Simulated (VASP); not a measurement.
# H2: single point with LDA

The system is H2, in a box.

```
CELL_PARAMETERS angstrom
12.00000 0.00000 0.00000
0.00000 12.20000 0.00000
0.00000 0.00000 12.40000
ATOMIC_POSITIONS crystal
H 0.50000 0.50000 0.46915
H 0.50000 0.50000 0.53085
```

```
Program                : VASP 6.6.1
Task                   : single point
Functional             : LDA
Potentials or basis    : VASP PAW LDA potentials, release 64 (H)
Cutoff                 : 400 eV
k mesh                 : 1 × 1 × 1
Occupations            : gaussian, width 0.01 eV
Spin                   : no spin polarisation
Dipole correction      : no
Further INCAR settings : ALGO = Normal; EDIFF = 1e-06; NBANDS = 8; NELMDL = -8
```

```json
{
  "Largest force": "0.045 eV/Å",
  "Gap between the frontier levels": "10.04 eV"
}
```

Forces on the atoms (eV/Å):
```
H    0.000  0.000 -0.045
H    0.000  0.000  0.045
```

Levels at points of the mesh, in eV from the valence-band top:
```
           k point  band 1  band 2  band 3  band 4
(0.00, 0.00, 0.00)    0.00   10.04   10.38   10.86
```

Wall time 49 s on 1 thread of Intel Xeon 8481C, with other jobs on the host, peak memory 0.55 GiB.
